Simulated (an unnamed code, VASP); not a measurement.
**NaSnI3 in VASP and in the unnamed code**

POSCAR

```
NaSnI3
1.0
    6.1395237376      0.0000000000      0.0000000000
    0.0000000000      6.1395237376      0.0000000000
    0.0000000000      0.0000000000      6.2159598417
Na Sn I
1 1 3
Direct
    0.0000000000      0.0000000000      0.0000000000
    0.5000000000      0.5000000000      0.5000000000
    0.5000000000      0.5000000000      0.0000000000
    0.5000000000      0.0000000000      0.5000000000
    0.0000000000      0.5000000000      0.5000000000
```

INCAR.step1

```
ALGO = Normal
EDIFF = 1E-5
ENCUT = 520
GGA = PE
ISIF = 2
ISMEAR = 0
LASPH = True
LREAL = False
LWAVE = True
NBANDS = 29
NELM = 60
PREC = Accurate
SIGMA = 0.01
```

Contents of INCAR.step2:

```
ALGO = Normal
EDIFF = 1E-6
ENCUT = 520
GGA = PE
HFSCREEN = 0.2079
ISIF = 2
ISMEAR = 0
ISTART = 1
LASPH = True
LCHARG = True
LELF = True
LHFCALC = True
LREAL = False
LVHAR = True
LWAVE = False
NBANDS = 29
NELM = 60
PREC = Accurate
PRECFOCK = Fast
SIGMA = 0.01
```

The input KPOINTS:

```
k-points
0
Gamma
  2 2 2
```

Input for the unnamed code:

```yaml
crystal:
  lattice:
    - [6.1395237376, 0.0, 0.0]
    - [0.0, 6.1395237376, 0.0]
    - [0.0, 0.0, 6.2159598417]
  atoms:
    - { symbol: Na, position: [0.0, 0.0, 0.0] }
    - { symbol: Sn, position: [0.5, 0.5, 0.5] }
    - { symbol: I, position: [0.5, 0.5, 0.0] }
    - { symbol: I, position: [0.5, 0.0, 0.5] }
    - { symbol: I, position: [0.0, 0.5, 0.5] }
kpoints:
  mp_grid: { grid: [2, 2, 2] }
  band_path:
    path: [[0.0, 0.0, 0.0], [0.0, 0.5, 0.0], [0.5, 0.5, 0.0], [0.5, 0.5, 0.5]]
    npoints: 1
hamiltonian:
  xc: hse06
scf:
  occupations: { method: fixed }
  n_extra_bands: 5
output:
  forces: true
  stress: true
  eigenvalues: true
```

Change from the starting cell: epitaxial xy strain -1.0%.

Alike in both runs: task single point; functional HSE06; k mesh 2 × 2 × 2; no spin polarisation.

```csv
,VASP,unnamed code
version,VASP 6.6.1,unnamed code
potentials or method,"VASP PAW PBE potentials, release 64 (Na_pv, Sn_d, I)","plane waves, PAW"
plane-wave cutoff (eV),520,420
occupations,"gaussian, width 0.01 eV",fixed
valence electrons in the cell,42,74
```

The unnamed code gave:

```
gap on the k mesh at the Fermi level (eV)                     : 0.62
pressure (GPa)                                                : 1.8
traceless stress, the component that is largest in VASP (GPa) : -0.38
```

Problem. What did VASP give for the same quantities?

Solution. gap on the k mesh at the Fermi level (eV): 0.62; pressure (GPa): 1.8; traceless stress, the component that is largest in VASP (GPa): -0.37.

VASP's potentials hold 42 valence electrons a cell and the unnamed code's 74, so a difference there can come from the potentials and not from the codes. The unnamed code's warnings: stress exchange threshold loose, stress scf threshold loose.

The k mesh is coarse, so the values compare programs but aren't converged. Neither program's run includes spin-orbit coupling.

Cost of the runs:

|  | VASP | unnamed code |
| --- | --- | --- |
| wall time | not given | 99 s |
| run on | 1 core | 4 threads |
| processor | Intel Xeon 8481C | Intel Xeon at 2.5 GHz (Skylake/Cascade Lake) |
| launch command | `mpirun -np 1 vasp_std > vasp.out` | `dft run input.yaml --threads 4 --pin off --max-ram 4608MiB --backend cpu --events-out ev --progress --plain --runs-dir out` |

Each run was timed once on a shared host, so it is rough. A time includes anything else that the run computed. The unnamed code was a development build.
